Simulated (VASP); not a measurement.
## HfZrSe3: single point with PBE

Crystal: HfZrSe3.

```xyz
5
Lattice="3.8622 0.0000 0.0000 -1.9311 3.3448 0.0000 0.0000 0.0000 9.8983" Properties=species:S:1:pos:R:3 pbc="T T T"
Zr    0.0000    2.2298    4.8082
Hf    0.0000    0.0000    1.6506
Se    0.0000    2.2298    0.1601
Se    1.9311    1.1149    3.1989
Se    0.0000    0.0000    6.3165
```

```json
{"Program": "VASP 6.6.1", "Task": "single point", "Functional": "PBE", "Potentials or basis": "VASP PAW PBE potentials, release 64 (Zr_sv, Hf_pv, Se)", "Cutoff": "500 eV", "k mesh": "6 × 6 × 2", "Occupations": "gaussian, width 0.1 eV", "Spin": "no spin polarisation"}
```

* Pressure: -0.2 GPa
* Largest force: 0.268 eV/Å
* Band gap on the k mesh: zero (bands 20 and 21 overlap by 0.97 eV)

Forces on the atoms (eV/Å):
```
Zr   0.000  0.000 -0.268
Hf   0.000  0.000  0.205
Se   0.000  0.000 -0.126
Se   0.000  0.000 -0.020
Se   0.000  0.000  0.208
```

Stress tensor (GPa, compression positive):
```
-0.52  0.00  0.00
 0.00 -0.52  0.00
 0.00  0.00  0.44
```

Levels at points of the mesh, in eV from the Fermi level:
| k point | band 16 | band 17 | band 18 | band 19 | band 20 | band 21 | band 22 | band 23 | band 24 | band 25 |
| --- | --- | --- | --- | --- | --- | --- | --- | --- | --- | --- |
| (0.00, 0.00, 0.00) | -2.81 | -1.78 | -1.57 | -1.57 | -0.33 | -0.33 | -0.16 | 0.94 | 0.94 | 1.38 |
| (0.50, 0.00, 0.00) | -3.26 | -2.81 | -2.63 | -2.49 | -1.17 | 0.63 | 1.60 | 1.77 | 1.95 | 2.11 |
| (0.00, 0.00, 0.50) | -2.79 | -2.51 | -1.60 | -1.60 | -0.33 | -0.33 | -0.07 | 0.93 | 0.93 | 1.28 |
| (0.50, 0.00, 0.50) | -3.55 | -2.86 | -2.59 | -2.43 | -1.07 | 0.50 | 1.60 | 1.79 | 1.93 | 2.12 |

Run time: 66 s on 1 thread of Intel Xeon 8481C, on a shared host, peak memory 0.25 GiB.

Caveat: spin-orbit coupling is left out, which moves the levels of the heavy elements; this functional lacks dispersion, which binds layers or chains, so the pressure and a relaxed spacing across them are unreliable.
